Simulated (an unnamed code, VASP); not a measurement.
# NiO in VASP and in the unnamed code

```
Ni O
1.0
     0.01054    2.10849    2.10849
     2.10849    0.01054    2.10849
     2.11904    2.11904    0.00000
Ni O
1 1
Direct
  0.00000 0.00000 0.00000
  0.50000 0.50000 0.50000
```

Change from the starting cell: strain e6 = +0.01, atoms carried along.

Alike in both runs: task single point; functional PBE; k mesh 14 × 14 × 14; occupations gaussian, width 0.05 eV; non-collinear spin, spin-orbit coupling.

```csv
,VASP,unnamed code
version,VASP 6.6.1,unnamed code
potentials or method,"VASP PAW PBE potentials, release 64 (Ni, O)","plane waves, PAW"
plane-wave cutoff (eV),520,420
valence electrons in the cell,16,24
```

```tsv
	VASP	unnamed code	unnamed code less VASP
pressure (GPa)	-0.6	0.0	+0.63
traceless stress, the component that is largest in VASP (GPa)	-0.58	-0.58	+0.007
net moment per atom (μB)	0.88	0.90	+0.020
```

VASP's potentials hold 16 valence electrons a cell and the unnamed code's 24, so a difference there can come from the potentials and not from the codes. The unnamed code's warnings: stress scf threshold loose.

Cost of the runs:

- unnamed code: 15 s of wall time on 4 threads of an AMD EPYC 9R45 (Zen 5), started by `dft run input.yaml --threads 4 --pin off --max-ram 7168MiB --backend cpu --events-out ev --progress --plain --runs-dir out`.

Each run was timed once on a host shared with other jobs, which can slow it. A run may also have computed things that aren't shown. The unnamed code was a development build. These times show the scale of the cost.
